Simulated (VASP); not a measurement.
# Si30Sn (a cell with a defect) in VASP: a series of runs

The runs below take Si30Sn (a cell with a defect) through single point, with PBE.

All numbers are computed with VASP 6.6.1; they aren't measurements. Logs are shortened: lines on timing, memory, paths and dates and some standing lists are left out, and cuts for length are marked.

## Step 1: The cell of the first run

The cell holds a defect, 31 atoms: a = 9.474 Å, b = 9.474 Å, c = 9.474 Å, α = 109.47°, β = 109.47°, γ = 109.47°.

## Step 2: Single point, PBE, collinear spin

Contents of INCAR:

```
PREC = Accurate
ENCUT = 400
EDIFF = 1E-6
ISMEAR = -1
SIGMA = 0.01
LREAL = Auto
LASPH = True
NELM = 200
ALGO = Normal
ISIF = 2
LWAVE = False
LCHARG = True
ISPIN = 2
MAGMOM = 0.01 0.01 0.01 0.01 0 0 0 0.01 0.03 0.06 0.01 0.01 0 0.01 0 0 0 0 0.01 0.01 0.01 0.01 0.01 0 0.02 0.02 0 0.01 0.01 0.01 0.01
LORBIT = 11
NUPDOWN = 1.0
GGA = PE
LELF = True
LVHAR = True
NBANDS = 92
NELECT = 135.0
GGA_COMPAT = False
```

Contents of KPOINTS:

```
Automatic mesh
0
Gamma
  1 1 1
```

Contents of POSCAR:

```
Si30Sn
1.0
   -5.4697269700      5.4697269700      5.4697269700
    5.4697269700     -5.4697269700      5.4697269700
    5.4697269700      5.4697269700     -5.4697269700
Si Sn
30 1
Direct
    0.0099739896      0.0077636416      0.2636040168
    0.0089415798      0.2629956683      0.0086352573
    0.0047243674      0.4999808062      0.7449005265
    0.0029728175      0.7456831067      0.5010559970
    0.2329148250     -0.0133580708     -0.0124800562
    0.2425790185      0.2496219660      0.7548888679
    0.2423114549      0.7521231905      0.2502353422
    0.5072456112      0.0028787543      0.7552729821
    0.4919276620      0.2555856092      0.5014735681
    0.4952069847      0.5012092953      0.2553430926
    0.5067245614      0.7553949260      0.0055114268
    0.7424200554     -0.0038674691      0.4983360257
    0.7358828004      0.2506732982      0.2514172110
    0.7424133823      0.4969493934     -0.0051788691
    0.7311847597      0.7520960411      0.7536524259
   -0.0002701232      0.0013161534      0.5066180662
   -0.0580593879      0.2015729498      0.2022740817
   -0.0002539432      0.5056192046     -0.0001537554
   -0.0284297554      0.7330275390      0.7337506099
    0.2530712241      0.0078613613      0.2532258022
    0.2526138887      0.2530414237      0.0101634872
    0.2668281265      0.5049013443      0.7573459375
    0.2638847438      0.7565799943      0.5053229375
    0.4928774352     -0.0011763841     -0.0005588030
    0.4831837155      0.2465731850      0.7432502614
    0.4842710641      0.7434244017      0.2487104032
    0.7594735574      0.0103374447      0.7611910106
    0.7478813883      0.2576179776      0.5036618857
    0.7500090996      0.5030182521      0.2561503541
    0.7582103317      0.7610055352      0.0116444569
    0.3893487758      0.5179765856      0.5199299738
```

Potentials or basis: VASP PAW PBE potentials, release 64 (Si, Sn_d).

On the command line:

```sh
$ cat potpaw_PBE.64/Si/POTCAR potpaw_PBE.64/Sn_d/POTCAR > POTCAR
$ mpirun -np 1 vasp_gam > vasp.out
```

OUTCAR:

```text
PREC = Accurate
   ENCUT = 400
   EDIFF = 1E-6
   ISMEAR = -1
   LREAL = Auto
   LASPH = True
   NELM = 200
   ISIF = 2
   ISPIN = 2
   LORBIT = 11
   NUPDOWN = 1.0
   GGA = PE
   NELECT = 135.0

 ion  position               nearest neighbor table
   1  0.010  0.008  0.264-  17 2.32  20 2.34  16 2.36  30 2.37
   2  0.009  0.263  0.009-  17 2.31  21 2.34  18 2.36  27 2.37
   3  0.005  0.500  0.745-  28 2.34  19 2.36  18 2.41  22 2.43
   4  0.003  0.746  0.501-  29 2.34  19 2.36  16 2.42  23 2.43
   5  0.233  0.987  0.988-  24 2.39  20 2.39  21 2.40  19 2.43
   6  0.243  0.250  0.755-  25 2.33  16 2.34  22 2.34  21 2.38
[... 8 lines left out ...]
  15  0.731  0.752  0.754-  30 2.34  27 2.34  19 2.41  31 2.73
  16  1.000  0.001  0.507-   6 2.34   1 2.36  12 2.40   4 2.42
  17  0.942  0.202  0.202-  13 2.30   2 2.31   1 2.32
  18  1.000  0.506  1.000-   7 2.34   2 2.36  14 2.40   3 2.41
  19  0.972  0.733  0.734-   4 2.36   3 2.36  15 2.41   5 2.43
  20  0.253  0.008  0.253-   9 2.32   1 2.34   7 2.38   5 2.39
  21  0.253  0.253  0.010-  10 2.32   2 2.34   6 2.38   5 2.40
  22  0.267  0.505  0.757-  11 2.33   6 2.34   3 2.43  31 2.87
  23  0.264  0.757  0.505-   8 2.34   7 2.34   4 2.43  31 2.90
  24  0.493  0.999  0.999-  13 2.36  11 2.37   8 2.37   5 2.39
  25  0.483  0.247  0.743-   6 2.33   9 2.35  14 2.40   8 2.43
  26  0.484  0.743  0.249-   7 2.33  10 2.35  12 2.40  11 2.42
  27  0.759  0.010  0.761-  15 2.34   8 2.35   2 2.37  12 2.40
  28  0.748  0.258  0.504-  13 2.33   3 2.34   9 2.41  12 2.44
  29  0.750  0.503  0.256-  13 2.33   4 2.34  10 2.41  14 2.43
  30  0.758  0.761  0.012-  15 2.34  11 2.35   1 2.37  14 2.40
  31  0.389  0.518  0.520-  15 2.73  22 2.87  23 2.90   9 2.93  10 2.97

  LATTYP: Found a body centered cubic cell.
 ALAT       =    10.9394539400

  Lattice vectors:

 A1 = (  -5.4697269700,   5.4697269700,   5.4697269700)
 A2 = (   5.4697269700,  -5.4697269700,   5.4697269700)
 A3 = (   5.4697269700,   5.4697269700,  -5.4697269700)

Analysis of symmetry for initial positions (statically):
=====================================================================
 Subroutine PRICEL returns:
 Original cell was already a primitive cell.

 Routine SETGRP: Setting up the symmetry group for a
 body centered cubic supercell.

 Subroutine GETGRP returns: Found  1 space group operations
 (whereof  1 operations were pure point group operations)
 out of a pool of 48 trial point group operations.

The static configuration has the point symmetry C_1 .

Analysis of symmetry for dynamics (positions and initial velocities):
=====================================================================
 Subroutine PRICEL returns:
 Original cell was already a primitive cell.

 Routine SETGRP: Setting up the symmetry group for a
 body centered cubic supercell.

 Subroutine GETGRP returns: Found  1 space group operations
 (whereof  1 operations were pure point group operations)
 out of a pool of 48 trial point group operations.

The dynamic configuration has the point symmetry C_1 .

Analysis of structural, dynamic, and magnetic symmetry:
=====================================================================
 Subroutine PRICEL returns:
 Original cell was already a primitive cell.

 Routine SETGRP: Setting up the symmetry group for a
 body centered cubic supercell.

 Subroutine GETGRP returns: Found  1 space group operations
 (whereof  1 operations were pure point group operations)
 out of a pool of 48 trial point group operations.

The overall configuration has the point symmetry C_1 .

 Subroutine INISYM returns: Found  1 space group operations
 (whereof  1 operations are pure point group operations),
 and found     1 'primitive' translations

----------------------------------------------------------------------------------------

                                     Primitive cell

  volume of cell :     654.5713

  direct lattice vectors                    reciprocal lattice vectors
    -5.469726970  5.469726970  5.469726970     0.000000000  0.091412241  0.091412241
     5.469726970 -5.469726970  5.469726970     0.091412241  0.000000000  0.091412241
     5.469726970  5.469726970 -5.469726970     0.091412241  0.091412241  0.000000000

  length of vectors
     9.473845016  9.473845016  9.473845016     0.129276431  0.129276431  0.129276431

  position of ions in fractional coordinates (direct lattice)
     0.009973990  0.007763642  0.263604017
     0.008941580  0.262995668  0.008635257
[... 100 lines left out ...]
   NGXF,Y,Z  is equivalent  to a cutoff of  22.46, 22.46, 22.46 a.u.
 SYSTEM =  unknown system
   PREC   = accura    normal or accurate (medium, high low for compatibility)
   ISTART =      0    job   : 0-new  1-cont  2-samecut
   ICHARG =      2    charge: 1-file 2-atom 10-const
   ISPIN  =      2    spin polarized calculation?
   LNONCOLLINEAR =      F non collinear calculations
   LSORBIT =      F    spin-orbit coupling
   LASPH  =      T    aspherical Exc in radial PAW
   ENCUT  =  400.0 eV  29.40 Ry    5.42 a.u.  15.45 15.45 15.45*2*pi/ulx,y,z
   NELM   =    200;   NELMIN=  2; NELMDL= -5     # of ELM steps
   EDIFF  = 0.1E-05   stopping-criterion for ELM
   LREAL  =      T    real-space projection
   EDIFFG = 0.1E-04   stopping-criterion for IOM
   NSW    =      0    number of steps for IOM
   IBRION =     -1    ionic relax: 0-MD 1-quasi-New 2-CG
   NFREE  =      0    steps in history (QN), initial steepest desc. (CG)
   ISIF   =      2    stress and relaxation
   ISYM   =      2    0-nonsym 1-usesym 2-fastsym
   POTIM  = 0.5000    time-step for ionic-motion
   TEBEG  =    0.0;   TEEND  =   0.0 temperature during run
   PSTRESS=    0.0 pullay stress
   NELECT =     135.0000    total number of electrons
   NUPDOWN=       1.0000    fix difference up-down
   EMIN   =  10.00;   EMAX   =-10.00  energy-range for DOS
   EFERMI =   0.00;   METHOD = LEGACY
   ISMEAR =    -1;   SIGMA  =   0.01  broadening in eV -4-tet -1-fermi 0-gaus
   EFERMI_NEDOS =   21; number of points for ismear=-14 and -15
   IALGO  =     38    algorithm
   IMIX   =      4    mixing-type and parameters
     AMIX     =   0.40;   BMIX     =  1.00
     AMIX_MAG =   1.60;   BMIX_MAG =  1.00
  volume/ion in A,a.u.               =      21.12       142.49
  Fermi-wavevector in a.u.,A,eV,Ry     =   0.967239  1.827817 12.728947  0.935551
  Thomas-Fermi vector in A             =   2.097108
   LORBIT       =     11    0 simple, 1 ext, 2 COOP (PROOUT), +10 PAW based schemes
   GGA     = PE    functional components
   LHFCALC =     F    Hartree Fock is set to
   AEXX    =    0.0000 exact exchange contribution
   IVDW    =     0    specifies the selected vdW correction
   LEPSILON=     F    determine dielectric tensor
   LRPA    =     F    only Hartree local field effects (RPA)
 spin polarized calculation
  energy-cutoff  :      400.00
  volume of cell :      654.57
 maximum number of plane-waves:      5997
 NGX is ok and might be reduce to    64
   NGX = 31   NGY = 31   NGZ = 31

 number of electron     134.9999998 magnetization       0.9999665

 Free energy of the ion-electron system (eV)
  ---------------------------------------------------
  ext. energy  EPLUGINS =         0.00000000
  ---------------------------------------------------
  free energy    TOTEN  =      -154.52681475 eV

  energy without entropy =     -154.52677884  energy(sigma->0) =     -154.52679679

 E-fermi :   6.0295     XC(G=0):  -9.3319

 val. band max:        6.0214632299   @ k =   0.0000   0.0000   0.0000
 cond. band min:       6.1931168453   @ k =   0.0000   0.0000   0.0000
 fundamental gap:      0.1716536154
 Fermi energy:         6.1072895557

 spin component 1

 k-point     1 :       0.0000    0.0000    0.0000
  band No.  band energies     occupation
      1     -15.5628      1.00000
      2     -15.5537      1.00000
      3     -15.5390      1.00000
      4     -15.5326      1.00000
      5     -15.5250      1.00000
      6      -6.2701      1.00000
[... 71 lines left out ...]
     78       7.8374      0.00000
     79       7.8711      0.00000
 Fermi energy:         6.0294706743

 spin component 2

 k-point     1 :       0.0000    0.0000    0.0000
  band No.  band energies     occupation
      1     -15.5590      1.00000
      2     -15.5537      1.00000
      3     -15.5376      1.00000
      4     -15.5291      1.00000
      5     -15.5208      1.00000
      6      -6.2395      1.00000
[... 71 lines left out ...]
     78       7.8821      0.00000
     79       7.9085      0.00000
 [bands above 79 left out]

------------------------ aborting loop because EDIFF is reached ----------------------------------------

  FORCE on cell =-STRESS in cart. coord.  units (eV):
  Direction    XX          YY          ZZ          XY          YZ          ZX
  --------------------------------------------------------------------------------------
  -------------------------------------------------------------------------------------
  Total        4.8087505      5.0137890      5.9428339      4.3203204      3.2913596      2.6118919
  in kB       11.7702554     12.2721230     14.5461224     10.5747377      8.0561766      6.3930609
  external PRESSURE =      12.8628336 kB  Pullay stress =       0.0000000 kB

 VOLUME and BASIS-vectors are now :
 -----------------------------------------------------------------------------
  energy-cutoff  :      400.00
  volume of cell :      654.57
      direct lattice vectors                 reciprocal lattice vectors
    -5.469726970  5.469726970  5.469726970     0.000000000  0.091412241  0.091412241
     5.469726970 -5.469726970  5.469726970     0.091412241  0.000000000  0.091412241
     5.469726970  5.469726970 -5.469726970     0.091412241  0.091412241  0.000000000

 POSITION                                       TOTAL-FORCE (eV/Angst)
 -----------------------------------------------------------------------------------
      1.42975      1.45393     -1.34482         0.001063      0.012279      0.007459
      1.43684     -1.34237      1.44019        -0.003290      0.008310      0.016104
      6.78332      1.36548     -1.31380         0.028270     -0.003686      0.011385
      6.80306     -1.32178      1.35430         0.013881      0.021111     -0.003052
      9.52415      1.27878      1.26918         0.020700     -0.014720     -0.023164
      4.16756      4.09051     -1.43683        -0.017785      0.028611      0.011929
[... 23 lines left out ...]
      0.07898      0.04840      8.24600         0.042815      0.005452      0.039323
      3.54743      2.14032      2.11895        -0.003583      0.019419      0.022553
 -----------------------------------------------------------------------------------
    total drift:                               -0.003243      0.002586      0.005694

  FREE ENERGIE OF THE ION-ELECTRON SYSTEM (eV)
  ---------------------------------------------------
  free  energy   TOTEN  =      -154.5268147464 eV

  energy  without entropy=     -154.5267788396  energy(sigma->0) =     -154.52679679

 total charge

# of ion       s       p       d       tot
------------------------------------------
    1        0.754   0.938   0.000   1.692
    2        0.753   0.940   0.000   1.692
    3        0.752   0.915   0.000   1.667
    4        0.751   0.916   0.000   1.667
    5        0.762   0.912   0.000   1.673
    6        0.745   0.945   0.000   1.690
[... 23 lines left out ...]
   30        0.747   0.927   0.000   1.674
   31        1.197   1.047   9.970  12.213
--------------------------------------------------
tot         23.774  28.621   9.970  62.365

 magnetization (x)

# of ion       s       p       d       tot
------------------------------------------
    1        0.010   0.001   0.000   0.011
    2        0.008  -0.000   0.000   0.008
    3        0.008   0.000   0.000   0.008
    4        0.007  -0.000   0.000   0.007
    5       -0.000   0.003   0.000   0.003
    6       -0.002  -0.001   0.000  -0.002
[... 23 lines left out ...]
   30        0.002   0.002   0.000   0.004
   31        0.000   0.006   0.005   0.011
--------------------------------------------------
tot          0.087   0.132   0.005   0.223
```

Wall time 4.4 min (1 thread of Intel Xeon 8481C, shared host); peak memory 0.71 GiB.

Results:

```yaml
Free_energy: -154.5268 eV
Largest_force: 0.385 eV/Å
Net_moment: 1.00 μB per cell
Site_moments: Si +0.01, +0.00, -0.00, +0.03, +0.05, +0.02 (each value once); Sn +0.01 μB
Valence_electrons_inside_the_program's_atomic_spheres: Si 1.69, 1.67, 1.68, 1.65, 1.66, 1.64 (each value once); Sn 12.21
```

Forces in eV/Å, atoms in the order of the input:
```
Si   0.001  0.012  0.007
Si  -0.003  0.008  0.016
Si   0.028 -0.004  0.011
Si   0.014  0.021 -0.003
Si   0.021 -0.015 -0.023
Si  -0.018  0.029  0.012
Si   0.001  0.021  0.013
Si   0.011  0.006  0.015
Si   0.020  0.012 -0.007
Si   0.013  0.016  0.010
Si   0.028  0.016 -0.020
Si  -0.003 -0.016 -0.034
Si  -0.008 -0.007 -0.016
Si   0.012 -0.007 -0.015
Si  -0.020  0.018  0.013
Si   0.019  0.026 -0.009
Si  -0.235 -0.212 -0.218
Si  -0.001 -0.003  0.025
Si  -0.026 -0.009 -0.001
Si   0.004  0.032  0.010
Si   0.009 -0.007  0.035
Si   0.017  0.030 -0.016
Si   0.036 -0.036  0.038
Si   0.011  0.021  0.022
Si  -0.025 -0.008  0.003
Si  -0.036 -0.019  0.019
Si   0.045  0.034  0.011
Si   0.024  0.015  0.025
Si   0.022  0.000  0.015
Si   0.043  0.005  0.039
Sn  -0.004  0.019  0.023
```

Caveat: the k points lie up to 0.81 Å⁻¹ apart, too coarse for converged energies, forces and pressures; the cell carries a net charge on a neutralising background, which shifts energy and pressure; the cell is charged against a uniform background, so pressure and absolute levels hang on convention; spin-orbit coupling is left out, which moves the levels of the heavy elements; the total moment is fixed, so each spin has its own Fermi level and the state may be an excited one.

## Step 3: Single point, PBE, collinear spin

Contents of INCAR:

```
SYSTEM = Si30Sn
PREC = Accurate
ENCUT = 400
EDIFF = 1E-6
ISMEAR = -1
SIGMA = 0.01
LREAL = Auto
LASPH = .True.
NELM = 200
ALGO = Normal
ISIF = 2
LWAVE = .False.
LCHARG = .False.
ISPIN = 2
MAGMOM = 0.01 0.01 0.01 0.01 0 0 0 0.01 0.03 0.06 0.01 0.01 0 0.01 0 0 0 0 0.01 0.01 0.01 0.01 0.01 0 0.02 0.02 0 0.01 0.01 0.01 0.01
LORBIT = 11
NUPDOWN = 1.0
GGA = PE
NELECT = 135.0
NBANDS = 92
GGA_COMPAT = .False.
```

Contents of KPOINTS:

```
Automatic mesh
0
Gamma
  1 1 1
  0 0 0
```

Contents of POSCAR:

```
Si30Sn
1.0
   -5.4697269700      5.4697269700      5.4697269700
    5.4697269700     -5.4697269700      5.4697269700
    5.4697269700      5.4697269700     -5.4697269700
Si Sn
30 1
Direct
    0.0065502355      0.0064294800      0.2587387831
    0.0054433247      0.2599197378      0.0089974326
    0.0029191585      0.4975360772      0.7435094151
    0.0011698024      0.7453346433      0.4987452783
    0.2372711668     -0.0103194365     -0.0089190924
    0.2403307345      0.2508618817      0.7546659134
    0.2398097761      0.7510644540      0.2519587372
    0.5058331093     -0.0009280171      0.7536352404
    0.4899610190      0.2549958175      0.4992522506
    0.4940671655      0.4981342789      0.2539704464
    0.5050457756      0.7551044179      0.0038653666
    0.7458303719     -0.0013929397      0.5021390492
    0.7357122251      0.2498640257      0.2506960599
    0.7454915981      0.4999541138     -0.0021843869
    0.7291490091      0.7549609921      0.7567009327
   -0.0013151479      0.0027974888      0.5051981598
   -0.0141718225      0.2469645208      0.2478069760
   -0.0018697460      0.5043918124      0.0002454419
   -0.0247901770      0.7380883949      0.7381056718
    0.2518182366      0.0064170479      0.2506937746
    0.2497651176      0.2495984731      0.0087738383
    0.2659910646      0.5055127093      0.7540427562
    0.2610953907      0.7501777552      0.5050018063
    0.4931172095      0.0000750494      0.0004671166
    0.4865923865      0.2509405876      0.7475661989
    0.4878075294      0.7477475608      0.2531610824
    0.7587843091      0.0107095839      0.7584489176
    0.7456832896      0.2539113940      0.5026459301
    0.7492454418      0.5024080754      0.2531305507
    0.7551753538      0.7564490006      0.0111359306
    0.3867994713      0.5176304988      0.5217631548
```

Potentials or basis: VASP PAW PBE potentials, release 64 (Si, Sn_d).

On the command line:

```sh
$ cat potpaw_PBE.64/Si/POTCAR potpaw_PBE.64/Sn_d/POTCAR > POTCAR
$ mpirun -np 1 vasp_gam > vasp.out
```

Wall time 2.7 min (1 thread of Intel Xeon (Emerald Rapids), shared host); peak memory 0.72 GiB.

The run converged. Its results:

| Property | Result |
| --- | --- |
| Free energy | -154.4583 eV |
| Largest force | 0.015 eV/Å |
| Net moment | 1.00 μB per cell |
| Site moments | Si +0.01, +0.00, +0.03, +0.06, -0.00, +0.02 (each value once); Sn +0.01 μB |
| Valence electrons inside the program's atomic spheres | Si 1.69, 1.66, 1.67, 1.68, 1.64, 1.65 (each value once); Sn 12.21 |

Forces in eV/Å, atoms in the order of the input:
```
Si   0.002 -0.005 -0.002
Si  -0.001  0.001 -0.005
Si   0.006 -0.005 -0.002
Si   0.002  0.004 -0.004
Si   0.003 -0.003 -0.003
Si   0.002  0.007 -0.013
Si   0.001 -0.008  0.001
Si   0.002  0.000  0.000
Si   0.001  0.008 -0.007
Si   0.003 -0.008  0.007
Si   0.003  0.005 -0.004
Si   0.002 -0.004 -0.004
Si   0.003  0.005 -0.002
Si   0.003  0.000 -0.002
Si  -0.001  0.002 -0.001
Si  -0.006 -0.002  0.007
Si  -0.007 -0.010 -0.005
Si  -0.007  0.003  0.003
Si  -0.008  0.002  0.002
Si  -0.004  0.001  0.000
Si  -0.003 -0.001  0.003
Si   0.004  0.002  0.000
Si   0.007 -0.004  0.005
Si  -0.002  0.001  0.004
Si  -0.003  0.003  0.000
Si  -0.005 -0.002  0.006
Si   0.003 -0.001  0.005
Si  -0.001 -0.002  0.005
Si  -0.003  0.000  0.000
Si   0.002  0.003  0.000
Sn  -0.001  0.009  0.008
```

Caveat: the k points lie up to 0.81 Å⁻¹ apart, too coarse for converged energies, forces and pressures; the cell carries a net charge on a neutralising background, which shifts energy and pressure; the cell is charged against a uniform background, so pressure and absolute levels hang on convention; spin-orbit coupling is left out, which moves the levels of the heavy elements; the total moment is fixed, so each spin has its own Fermi level and the state may be an excited one.
